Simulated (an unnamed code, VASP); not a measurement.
**Ca2ZrN3: VASP beside the unnamed code**

The input INCAR:

```
SYSTEM = Ca2ZrN3
ALGO = Normal ; EDIFF = 1E-6
ENCUT = 520 ; GGA = PE
ISIF = 2 ; ISMEAR = 0
LASPH = .True. ; LCHARG = .False.
LREAL = .False. ; LWAVE = .False.
NBANDS = 32 ; NELM = 100
PREC = Accurate ; SIGMA = 0.1
```

The input KPOINTS:

```
k-points
0
Gamma
  12 12 4
  0 0 0
```

File POSCAR:

```
Ca2ZrN3
1.0
    3.4398950648      0.0196853441     -0.0231249439
    1.6975741213      3.2315634290     -0.0219761538
    0.0655236023      0.9078709171      8.8436305228
Ca Zr N
2 1 3
Direct
    0.1337271789      0.0688644442      0.3494985277
    0.4321393470      0.4673930295      0.6903551183
    0.7749966180      0.7815534711      0.9958275953
    0.7114001949      0.9103793510      0.5675391987
    0.0904386104      0.1516876560      0.9184547065
    0.8572980511      0.6201220482      0.4783248537
```

Input for the unnamed code:

```yaml
crystal:
  lattice:
    - [3.4398950648, 0.0196853441, -0.0231249439]
    - [1.6975741213, 3.231563429, -0.0219761538]
    - [0.0655236023, 0.9078709171, 8.8436305228]
  atoms:
    - { symbol: Ca, position: [0.1337271789, 0.0688644442, 0.3494985277] }
    - { symbol: Ca, position: [0.432139347, 0.4673930295, 0.6903551183] }
    - { symbol: Zr, position: [0.774996618, 0.7815534711, 0.9958275953] }
    - { symbol: "N", position: [0.7114001949, 0.910379351, 0.5675391987] }
    - { symbol: "N", position: [0.0904386104, 0.151687656, 0.9184547065] }
    - { symbol: "N", position: [0.8572980511, 0.6201220482, 0.4783248537] }
basis:
  ecutwfc: 420
kpoints:
  mp_grid: { grid: [12, 12, 4] }
  band_path:
    path:
      - [[0.0, 0.0, 0.0], [0.5, 0.0, 0.0]]
      - [[0.0, 0.0, 0.5], [0.0, 0.0, 0.0], [0.0, -0.5, 0.0]]
      - [[-0.5, -0.5, -0.5], [0.0, 0.0, 0.0], [0.0, -0.5, -0.5]]
      - [[-0.5, -0.5, 0.0], [0.0, 0.0, 0.0], [0.5, 0.0, -0.5]]
    npoints: 14
hamiltonian:
  xc: pbe
scf:
  occupations: { method: gaussian, width: 0.1 }
  n_extra_bands: 15
output:
  forces: true
  stress: true
  eigenvalues: true
  populations: true
  dos: { projected: true, de: 0.02, nscf_kmesh: { grid: [15, 15, 5] } }
  bader: true
  write_density: true
  write_potential: true
  elf: true
  volumetric_format: npy
```

Alike in both runs: task single point; functional PBE; k mesh 12 × 12 × 4; occupations gaussian, width 0.1 eV; no spin polarisation.

|  | VASP | unnamed code |
| --- | --- | --- |
| version | VASP 6.6.1 | unnamed code |
| potentials or method | VASP PAW PBE potentials, release 64 (Ca_sv, Zr_sv, N) | scalar-relativistic, plane waves, PAW |
| plane-wave cutoff (eV) | 520 | 420 |
| valence electrons in the cell | 47 | 47 |

VASP gave:

| Item | Value |
| --- | --- |
| gap on the k mesh at the Fermi level (eV) | none |
| pressure (GPa) | 0.4 |
| traceless stress, the component that is largest in VASP (GPa) | 0.20 |
| rms of the force components (eV/Å) | 0.051 |

**Question.** Which values does the unnamed code return?

**Answer.** gap on the k mesh at the Fermi level (eV): none; pressure (GPa): 0.0; traceless stress, the component that is largest in VASP (GPa): -0.01; rms of the force components (eV/Å): 0.001.

Atom by atom the forces differ by 0.050 eV/Å (rms over components). A gap of «none» marks a metal or a gap that the smearing closes.

How long it took:

- unnamed code: 253 s of wall time on 1 thread of an Intel Xeon Platinum 8488C (Sapphire Rapids), started by `dft run input.yaml --threads 1 --pin off --max-ram 2560MiB --backend cpu --events-out ev --progress --plain --runs-dir out`.

Each run was timed once on a shared host, so it is rough. A time includes anything else that the run computed. The unnamed code was a development build. These times show the scale of the cost.
